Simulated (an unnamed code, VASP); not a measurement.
# Ga4Sb3N in VASP and in the unnamed code

Contents of POSCAR:

```
Ga4Sb3N
1.0
    6.6332777355      0.0000000000     -0.0355319595
    0.0000000000      4.0178049036      0.0000000000
   -0.0376970141      0.0000000000      7.1140433036
N Sb Ga
1 3 4
Direct
   -0.0041889583      0.0000000000      0.3373828484
    0.0043892796      0.5000000000      0.8352220451
    0.4919797329      0.5000000000      0.1884150445
    0.5097489101      0.0000000000      0.6411000513
    0.2913361898      0.0000000000      0.3335318763
    0.3973632286      0.5000000000      0.8394243449
    0.9046627972      0.5000000000      0.2236125693
    0.9047088200      0.0000000000      0.6013112202
```

Contents of INCAR.step1:

```
PREC = Accurate
ENCUT = 520
EDIFF = 1E-5
ISMEAR = -1
SIGMA = 0.02
LREAL = False
LASPH = True
NELM = 60
ALGO = Normal
ISIF = 2
LWAVE = True
LCHARG = False
NBANDS = 46
GGA = PE
KPAR = 4
```

Contents of INCAR.step2:

```
PREC = Accurate
ENCUT = 520
EDIFF = 1E-6
ISMEAR = -1
SIGMA = 0.02
LREAL = False
LASPH = True
NELM = 60
ALGO = Normal
ISIF = 2
LWAVE = False
LCHARG = False
GGA = PE
LHFCALC = True
HFSCREEN = 0.2079
PRECFOCK = Fast
NBANDS = 46
ISTART = 1
KPAR = 4
```

Contents of KPOINTS:

```
regular mesh
0
Gamma
  2 4 2
```

Input for the unnamed code:

```yaml
crystal:
  lattice:
    - [6.6332777355, 0.0, -0.0355319595]
    - [0.0, 4.0178049036, 0.0]
    - [-0.0376970141, 0.0, 7.1140433036]
  atoms:
    - { symbol: "N", position: [-0.0041889583, 0.0, 0.3373828484] }
    - { symbol: Sb, position: [0.0043892796, 0.5, 0.8352220451] }
    - { symbol: Sb, position: [0.4919797329, 0.5, 0.1884150445] }
    - { symbol: Sb, position: [0.5097489101, 0.0, 0.6411000513] }
    - { symbol: Ga, position: [0.2913361898, 0.0, 0.3335318763] }
    - { symbol: Ga, position: [0.3973632286, 0.5, 0.8394243449] }
    - { symbol: Ga, position: [0.9046627972, 0.5, 0.2236125693] }
    - { symbol: Ga, position: [0.90470882, 0.0, 0.6013112202] }
kpoints:
  mp_grid: { grid: [2, 4, 2] }
  band_path:
    path:
      - [0.0, 0.0, 0.0]
      - [0.0, 0.5, 0.0]
      - [0.0, 0.5, 0.5]
      - [0.0, 0.0, 0.5]
      - [-0.5, 0.0, 0.5]
      - [-0.5, 0.5, 0.5]
      - [-0.5, 0.5, 0.0]
      - [-0.5, 0.0, 0.0]
      - [0.25, 0.0, -0.5]
      - [0.0, 0.1666666667, 0.0]
      - [-0.5, 0.0, 0.25]
    npoints: 1
hamiltonian:
  xc: hse06
scf:
  occupations: { method: fermi_dirac, width: 0.02 }
  n_extra_bands: 6
output:
  forces: true
  stress: true
  eigenvalues: true
```

Alike in both runs: task single point; functional HSE06; k mesh 2 × 4 × 2; occupations fermi-dirac, width 0.02 eV; no spin polarisation.

```csv
,VASP,unnamed code
version,VASP 6.6.1,unnamed code
potentials or method,"VASP PAW PBE potentials, release 64 (N, Sb, Ga_d)","plane waves, PAW"
plane-wave cutoff (eV),520,420
valence electrons in the cell,72,102
```

```tsv
	VASP	unnamed code	unnamed code less VASP
pressure (GPa)	-0.5	-0.1	+0.46
traceless stress, the component that is largest in VASP (GPa)	0.44	0.34	-0.093
rms of the force components (eV/Å)	0.060	0.045	-0.0158
```

Atom by atom the forces differ by 0.032 eV/Å (rms over components). VASP's potentials hold 72 valence electrons a cell and the unnamed code's 102, so a difference there can come from the potentials and not from the codes. The unnamed code's warnings: filled band counts differ across k points, stress exchange threshold loose, stress scf threshold loose.

The k mesh is coarse, so the values compare programs but aren't converged. Neither program's run includes spin-orbit coupling.

How long it took:

- unnamed code: 227 s of wall time on 4 threads of an AMD EPYC 9B14 (Zen 4), started by `dft run input.yaml --threads 4 --pin off --max-ram 6451MiB --backend cpu --events-out ev --progress --plain --runs-dir out`.

Each run was timed once on a shared host, so it is rough. A time includes anything else that the run computed. The unnamed code was a development build.
